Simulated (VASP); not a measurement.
# LaLu2N3 (Cmmm) in VASP: notebook

The runs below take LaLu2N3 through single point, with PBE.

All numbers are computed with VASP 6.6.1; they aren't measurements. Logs are shortened: lines on timing, memory, paths and dates and some standing lists are left out, and cuts for length are marked.

## Step 1: The cell of the first run

It takes space group Cmmm (No. 65, orthorhombic). Conventional cell: a = 5.892 Å, b = 11.468 Å, c = 3.334 Å, α = 90.00°, β = 90.00°, γ = 90.00°. Within 3.1 Å of La (site symmetry mmm) lie 2 N at 2.35 Å. Within 3.0 Å of Lu (site symmetry 2/m) lie 4 N at 2.28 Å and 2 Lu at 2.95 Å. Within 3.0 Å of N (site symmetry m2m) lie 4 Lu at 2.28 Å and 1 La at 2.35 Å. N (site symmetry mmm) has 4 Lu at 3.22 Å and 14 N at 3.33 to 4.12 Å and 4 La at 3.38 Å within 4.2 Å.

The cell was generated, and may not be a known phase.

## Step 2: Single point, PBE

Contents of INCAR:

```
SYSTEM = LaLu2N3
  PREC = Accurate
  ENCUT = 600
  EDIFF = 1E-6
  ISMEAR = 0
  SIGMA = 0.15
  LREAL = .False.
  LASPH = .True.
  NELM = 200
  ALGO = Normal
  ISIF = 2
  LWAVE = .False.
  LCHARG = .True.
  GGA = PE
  LELF = .True.
  LVHAR = .True.
  NBANDS = 47
  GGA_COMPAT = .False.
  LMAXMIX = 6
```

Contents of KPOINTS:

```
Automatic mesh
0
Gamma
  3 3 3
  0 0 0
```

Contents of POSCAR:

```
LaLu2N3
1.0
    2.9459517427     -5.7341928083      0.0000000000
    2.9459517427      5.7341928083      0.0000000000
    0.0000000000      0.0000000000      3.3335602829
La Lu N
1 2 3
Direct
    0.5000000000      0.5000000000      0.0000000000
    0.0000000000      0.5000000000      0.5000000000
    0.5000000000      0.0000000000      0.5000000000
    0.2953347476      0.7046652524      0.0000000000
    0.7046652524      0.2953347476      0.0000000000
    0.0000000000      0.0000000000      0.5000000000
```

Potentials or basis: VASP PAW PBE potentials, release 64 (La, Lu, N).

Run with:

```sh
> cat potpaw_PBE.64/La/POTCAR potpaw_PBE.64/Lu/POTCAR potpaw_PBE.64/N/POTCAR > POTCAR
> mpirun -np 1 vasp_std > vasp.out
```

OUTCAR:

```text
SYSTEM = LaLu2N3
   PREC = Accurate
   ENCUT = 600
   EDIFF = 1E-6
   ISMEAR = 0
   LREAL = .False.
   LASPH = .True.
   NELM = 200
   ISIF = 2
   GGA = PE

 ion  position               nearest neighbor table
   1  0.500  0.500  0.000-   4 2.35   5 2.35   2 3.63   3 3.63   2 3.63   3 3.63   3 3.63   3 3.63
                             2 3.63   2 3.63
   2  0.000  0.500  0.500-   4 2.28   5 2.28   4 2.28   5 2.28   3 2.95   3 2.95   1 3.63   1 3.63
                             1 3.63   1 3.63
   3  0.500  0.000  0.500-   4 2.28   5 2.28   4 2.28   5 2.28   2 2.95   2 2.95   1 3.63   1 3.63
                             1 3.63   1 3.63
   4  0.295  0.705  0.000-   2 2.28   3 2.28   2 2.28   3 2.28   1 2.35
   5  0.705  0.295  0.000-   2 2.28   3 2.28   2 2.28   3 2.28   1 2.35
   6  0.000  0.000  0.500-

  LATTYP: Found a base centered orthorhombic cell.
 ALAT       =     5.8919034854
 B/A-ratio  =     1.9464652883
 C/A-ratio  =     0.5657866411

  Lattice vectors:

 A1 = (   2.9459517427,  -5.7341928083,   0.0000000000)
 A2 = (   2.9459517427,   5.7341928083,   0.0000000000)
 A3 = (   0.0000000000,   0.0000000000,   3.3335602829)

Analysis of symmetry for initial positions (statically):
=====================================================================
 Subroutine PRICEL returns:
 Original cell was already a primitive cell.

 Routine SETGRP: Setting up the symmetry group for a
 base centered orthorhombic supercell.

 Subroutine GETGRP returns: Found  8 space group operations
 (whereof  8 operations were pure point group operations)
 out of a pool of  8 trial point group operations.

The static configuration has the point symmetry D_2h.

Analysis of symmetry for dynamics (positions and initial velocities):
=====================================================================
 Subroutine PRICEL returns:
 Original cell was already a primitive cell.

 Routine SETGRP: Setting up the symmetry group for a
 base centered orthorhombic supercell.

 Subroutine GETGRP returns: Found  8 space group operations
 (whereof  8 operations were pure point group operations)
 out of a pool of  8 trial point group operations.

The dynamic configuration has the point symmetry D_2h.

 Subroutine INISYM returns: Found  8 space group operations
 (whereof  8 operations are pure point group operations),
 and found     1 'primitive' translations

----------------------------------------------------------------------------------------

                                     Primitive cell

  volume of cell :     112.6254

  direct lattice vectors                    reciprocal lattice vectors
     2.945951743 -5.734192808  0.000000000     0.169724437 -0.087196231  0.000000000
     2.945951743  5.734192808  0.000000000     0.169724437  0.087196231  0.000000000
     0.000000000  0.000000000  3.333560283     0.000000000  0.000000000  0.299979576

  length of vectors
     6.446673470  6.446673470  3.333560283     0.190812911  0.190812911  0.299979576

  position of ions in fractional coordinates (direct lattice)
     0.500000000  0.500000000  0.000000000
     1.000000000  0.500000000  0.500000000
     0.500000000  1.000000000  0.500000000
     0.295334748  0.704665252  0.000000000
     0.704665252  0.295334748  0.000000000
     0.000000000  0.000000000  0.500000000

  ion indices of the primitive-cell ions
   primitive index   ion index
                 1           1
                 2           2
                 3           3
                 4           4
                 5           5
                 6           6

----------------------------------------------------------------------------------------

 KPOINTS: Automatic mesh

Automatic generation of k-mesh.
 Grid dimensions read from file:
 generate k-points for:    3    3    3

 Generating k-lattice:

  Cartesian coordinates                     Fractional coordinates (reciprocal lattice)
     0.056574812 -0.029065410  0.000000000     0.333333333 -0.000000000  0.000000000
     0.056574812  0.029065410  0.000000000    -0.000000000  0.333333333  0.000000000
     0.000000000  0.000000000  0.099993192     0.000000000  0.000000000  0.333333333

  Length of vectors
     0.063604304  0.063604304  0.099993192

  Shift w.r.t. Gamma in fractional coordinates (k-lattice)
     0.000000000  0.000000000  0.000000000

 Subroutine IBZKPT returns following result:
 ===========================================

 Found      8 irreducible k-points:

 Following reciprocal coordinates:
            Coordinates               Weight
  0.000000  0.000000  0.000000      1.000000
  0.333333 -0.000000  0.000000      4.000000
  0.333333  0.333333  0.000000      2.000000
 -0.333333  0.333333  0.000000      2.000000
  0.000000  0.000000  0.333333      2.000000
  0.333333 -0.000000  0.333333      8.000000
  0.333333  0.333333  0.333333      4.000000
 -0.333333  0.333333  0.333333      4.000000
   k-points           NKPTS =      8   k-points in BZ     NKDIM =      8   number of bands    NBANDS=     47
   number of dos      NEDOS =    301   number of ions     NIONS =      6
   total plane-waves  NPLWV =  81648
   dimension x,y,z NGX =    54 NGY =   54 NGZ =   28
   dimension x,y,z NGXF=   108 NGYF=  108 NGZF=   56
   ions per type =               1   2   3
   NGX,Y,Z   is equivalent  to a cutoff of  13.93, 13.93, 13.96 a.u.
   NGXF,Y,Z  is equivalent  to a cutoff of  27.85, 27.85, 27.93 a.u.
 SYSTEM =  LaLu2N3
   PREC   = accura    normal or accurate (medium, high low for compatibility)
   ISTART =      0    job   : 0-new  1-cont  2-samecut
   ICHARG =      2    charge: 1-file 2-atom 10-const
   ISPIN  =      1    spin polarized calculation?
   LNONCOLLINEAR =      F non collinear calculations
   LSORBIT =      F    spin-orbit coupling
   LASPH  =      T    aspherical Exc in radial PAW
   ENCUT  =  600.0 eV  44.10 Ry    6.64 a.u.  12.88 12.88  6.66*2*pi/ulx,y,z
   NELM   =    200;   NELMIN=  2; NELMDL= -5     # of ELM steps
   EDIFF  = 0.1E-05   stopping-criterion for ELM
   LREAL  =      F    real-space projection
   EDIFFG = 0.1E-04   stopping-criterion for IOM
   NSW    =      0    number of steps for IOM
   IBRION =     -1    ionic relax: 0-MD 1-quasi-New 2-CG
   NFREE  =      0    steps in history (QN), initial steepest desc. (CG)
   ISIF   =      2    stress and relaxation
   ISYM   =      2    0-nonsym 1-usesym 2-fastsym
   POTIM  = 0.5000    time-step for ionic-motion
   TEBEG  =    0.0;   TEEND  =   0.0 temperature during run
   PSTRESS=    0.0 pullay stress
   NELECT =      76.0000    total number of electrons
   NUPDOWN=      -1.0000    fix difference up-down
   EMIN   =  10.00;   EMAX   =-10.00  energy-range for DOS
   EFERMI =   0.00;   METHOD = LEGACY
   ISMEAR =     0;   SIGMA  =   0.15  broadening in eV -4-tet -1-fermi 0-gaus
   EFERMI_NEDOS =   21; number of points for ismear=-14 and -15
   IALGO  =     38    algorithm
   IMIX   =      4    mixing-type and parameters
     AMIX     =   0.40;   BMIX     =  1.00
     AMIX_MAG =   1.60;   BMIX_MAG =  1.00
  volume/ion in A,a.u.               =      18.77       126.67
  Fermi-wavevector in a.u.,A,eV,Ry     =   1.435932  2.713519 28.053872  2.061901
  Thomas-Fermi vector in A             =   2.555176
   LORBIT       =      0    0 simple, 1 ext, 2 COOP (PROOUT), +10 PAW based schemes
   GGA     = PE    functional components
   LHFCALC =     F    Hartree Fock is set to
   AEXX    =    0.0000 exact exchange contribution
   IVDW    =     0    specifies the selected vdW correction
   LEPSILON=     F    determine dielectric tensor
   LRPA    =     F    only Hartree local field effects (RPA)
 non-spin polarized calculation
 Gauss-broadening in eV      SIGMA  =   0.15
  energy-cutoff  :      600.00
  volume of cell :      112.63
 maximum number of plane-waves:      3785
 NGX is ok and might be reduce to    54

 number of electron      75.9999992 magnetization

 Free energy of the ion-electron system (eV)
  ---------------------------------------------------
  ext. energy  EPLUGINS =         0.00000000
  ---------------------------------------------------
  free energy    TOTEN  =       -41.95804399 eV

  energy without entropy =      -41.94731182  energy(sigma->0) =      -41.95267790

 E-fermi :   4.1472     XC(G=0): -10.4908

 val. band max:        4.0699997475   @ k =   0.3333   0.3333   0.0000
 cond. band min:       4.2307843408   @ k =  -0.3333   0.3333   0.0000
 fundamental gap:      0.1607845933
 Fermi energy:         4.1472180081

 k-point     1 :       0.0000    0.0000    0.0000
  band No.  band energies     occupation
      1     -51.6389      2.00000
      2     -51.5601      2.00000
      3     -28.0454      2.00000
      4     -23.1387      2.00000
      5     -22.5657      2.00000
      6     -22.4159      2.00000
[... 39 lines left out ...]
     46       7.2304      0.00000
     47       7.2315      0.00000

 k-point     2 :       0.3333   -0.0000    0.0000
  band No.  band energies     occupation
      1     -51.6193      2.00000
      2     -51.5799      2.00000
      3     -28.0467      2.00000
      4     -22.8504      2.00000
      5     -22.5244      2.00000
      6     -22.4549      2.00000
[... 39 lines left out ...]
     46       7.0700      0.00000
     47       7.1794      0.00000

 k-point     3 :       0.3333    0.3333    0.0000
  band No.  band energies     occupation
      1     -51.6193      2.00000
      2     -51.5799      2.00000
      3     -28.0481      2.00000
      4     -22.8468      2.00000
      5     -22.5173      2.00000
      6     -22.4557      2.00000
[... 39 lines left out ...]
     46       7.1739      0.00000
     47       7.2948      0.00000

 k-point     4 :      -0.3333    0.3333    0.0000
  band No.  band energies     occupation
      1     -51.6389      2.00000
      2     -51.5601      2.00000
      3     -28.0483      2.00000
      4     -23.1337      2.00000
      5     -22.5568      2.00000
      6     -22.4148      2.00000
[... 39 lines left out ...]
     46       7.0933      0.00000
     47       7.1996      0.00000

 k-point     5 :       0.0000    0.0000    0.3333
  band No.  band energies     occupation
      1     -51.6253      2.00000
      2     -51.5475      2.00000
      3     -27.8704      2.00000
      4     -23.0337      2.00000
      5     -22.5184      2.00000
      6     -22.4912      2.00000
[... 39 lines left out ...]
     46       7.1270      0.00000
     47       7.1334      0.00000

 k-point     6 :       0.3333   -0.0000    0.3333
  band No.  band energies     occupation
      1     -51.6059      2.00000
      2     -51.5670      2.00000
      3     -27.8703      2.00000
      4     -22.7627      2.00000
      5     -22.4799      2.00000
      6     -22.4302      2.00000
[... 39 lines left out ...]
     46       7.0665      0.00000
     47       7.2310      0.00000

 k-point     7 :       0.3333    0.3333    0.3333
  band No.  band energies     occupation
      1     -51.6059      2.00000
      2     -51.5670      2.00000
      3     -27.8703      2.00000
      4     -22.7621      2.00000
      5     -22.4786      2.00000
      6     -22.4341      2.00000
[... 39 lines left out ...]
     46       7.1138      0.00000
     47       7.2696      0.00000

 k-point     8 :      -0.3333    0.3333    0.3333
  band No.  band energies     occupation
      1     -51.6253      2.00000
      2     -51.5475      2.00000
      3     -27.8704      2.00000
      4     -23.0327      2.00000
      5     -22.5174      2.00000
      6     -22.4964      2.00000
[... 39 lines left out ...]
     46       7.1953      0.00000
     47       7.2483      0.00000

------------------------ aborting loop because EDIFF is reached ----------------------------------------

  FORCE on cell =-STRESS in cart. coord.  units (eV):
  Direction    XX          YY          ZZ          XY          YZ          ZX
  --------------------------------------------------------------------------------------
  -------------------------------------------------------------------------------------
  Total        0.2873745      0.0279837      0.4209852      0.0000000      0.0000000      0.0000000
  in kB        4.0881104      0.3980887      5.9888184      0.0000000      0.0000000      0.0000000
  external PRESSURE =       3.4916725 kB  Pullay stress =       0.0000000 kB

 VOLUME and BASIS-vectors are now :
 -----------------------------------------------------------------------------
  energy-cutoff  :      600.00
  volume of cell :      112.63
      direct lattice vectors                 reciprocal lattice vectors
     2.945951743 -5.734192808  0.000000000     0.169724437 -0.087196231  0.000000000
     2.945951743  5.734192808  0.000000000     0.169724437  0.087196231  0.000000000
     0.000000000  0.000000000  3.333560283     0.000000000  0.000000000  0.299979576

 POSITION                                       TOTAL-FORCE (eV/Angst)
 -----------------------------------------------------------------------------------
      2.94595      0.00000      0.00000         0.000000      0.000000      0.000000
      1.47298      2.86710      1.66678         0.000000      0.000000      0.000000
      1.47298     -2.86710      1.66678        -0.000000      0.000000      0.000000
      2.94595      2.34718      0.00000         0.000000     -0.048146      0.000000
      2.94595     -2.34718      0.00000         0.000000      0.048146     -0.000000
      0.00000      0.00000      1.66678         0.000000      0.000000      0.000000
 -----------------------------------------------------------------------------------
    total drift:                                0.000000     -0.000000      0.000000

  FREE ENERGIE OF THE ION-ELECTRON SYSTEM (eV)
  ---------------------------------------------------
  free  energy   TOTEN  =       -41.9580439906 eV

  energy  without entropy=      -41.9473118185  energy(sigma->0) =      -41.95267790
```

Wall time 2.6 min (1 thread of Intel Xeon 8481C, shared host); peak memory 0.3 GiB.

What came out:

- Free energy: -41.9580 eV
- Pressure: 0.3 GPa
- Largest force: 0.048 eV/Å
- Band gap on the k mesh: 0.16 eV (least direct gap 0.60 eV)

Forces on the atoms (eV/Å):
```
La   0.000  0.000  0.000
Lu   0.000  0.000  0.000
Lu   0.000  0.000  0.000
N    0.000 -0.048  0.000
N    0.000  0.048  0.000
N    0.000  0.000  0.000
```

Stress tensor (GPa, compression positive):
```
0.41 0.00 0.00
0.00 0.04 0.00
0.00 0.00 0.60
```

Caveat: the k points lie up to 0.63 Å⁻¹ apart; semilocal functionals underestimate gaps, and a narrow one can read as zero; spin-orbit coupling is left out, which moves the levels of the heavy elements.

## Step 3: Single point, PBE

Contents of INCAR:

```
  PREC = Accurate
  ENCUT = 600
  EDIFF = 1E-6
  ISMEAR = 0
  SIGMA = 0.15
  LREAL = False
  LASPH = True
  NELM = 200
  ALGO = Normal
  ISIF = 2
  LWAVE = False
  LCHARG = False
  GGA = PE
  NBANDS = 47
  GGA_COMPAT = False
  LMAXMIX = 6
```

Contents of KPOINTS:

```
Automatic mesh
0
Gamma
  3 3 3
```

Contents of POSCAR:

```
LaLu2N3
1.0
    2.9435609457     -5.7364813602      0.0000000000
    2.9435609457      5.7364813602      0.0000000000
    0.0000000000      0.0000000000      3.3344572748
La Lu N
1 2 3
Direct
    0.0000000000      0.0000000000      0.0000000000
    0.5000000000      0.0000000000      0.5000000000
    0.0000000000      0.5000000000      0.5000000000
    0.7954112770      0.2045887230      0.0000000000
    0.2045887230      0.7954112770      0.0000000000
    0.5000000000      0.5000000000      0.5000000000
```

Potentials or basis: VASP PAW PBE potentials, release 64 (La, Lu, N).

Run with:

```sh
> cat potpaw_PBE.64/La/POTCAR potpaw_PBE.64/Lu/POTCAR potpaw_PBE.64/N/POTCAR > POTCAR
> mpirun -np 1 vasp_std > vasp.out
```

It took 90 s on 1 thread of Intel Xeon 8481C, shared host; peak memory 0.3 GiB.

Results (log left out):

- Free energy: -41.9580 eV
- Pressure: 0.4 GPa
- Largest force: 0.047 eV/Å
- Band gap on the k mesh: 0.16 eV (least direct gap 0.60 eV)

Forces on the atoms (eV/Å):
```
La   0.000  0.000  0.000
Lu   0.000  0.000  0.000
Lu   0.000  0.000  0.000
N    0.000 -0.047  0.000
N    0.000  0.047  0.000
N    0.000  0.000  0.000
```

Stress tensor (GPa, compression positive):
```
 0.54  0.00  0.00
 0.00 -0.01  0.00
 0.00  0.00  0.52
```

Levels at points of the mesh, in eV from the valence-band top:
```csv
k point,band 35,band 36,band 37,band 38,band 39,band 40,band 41,band 42
"(0.00, 0.00, 0.00)",-1.01,-0.95,-0.65,-0.36,0.24,0.74,0.93,1.17
```

Caveat: the k points lie up to 0.63 Å⁻¹ apart; semilocal functionals underestimate gaps, and a narrow one can read as zero; spin-orbit coupling is left out, which moves the levels of the heavy elements.
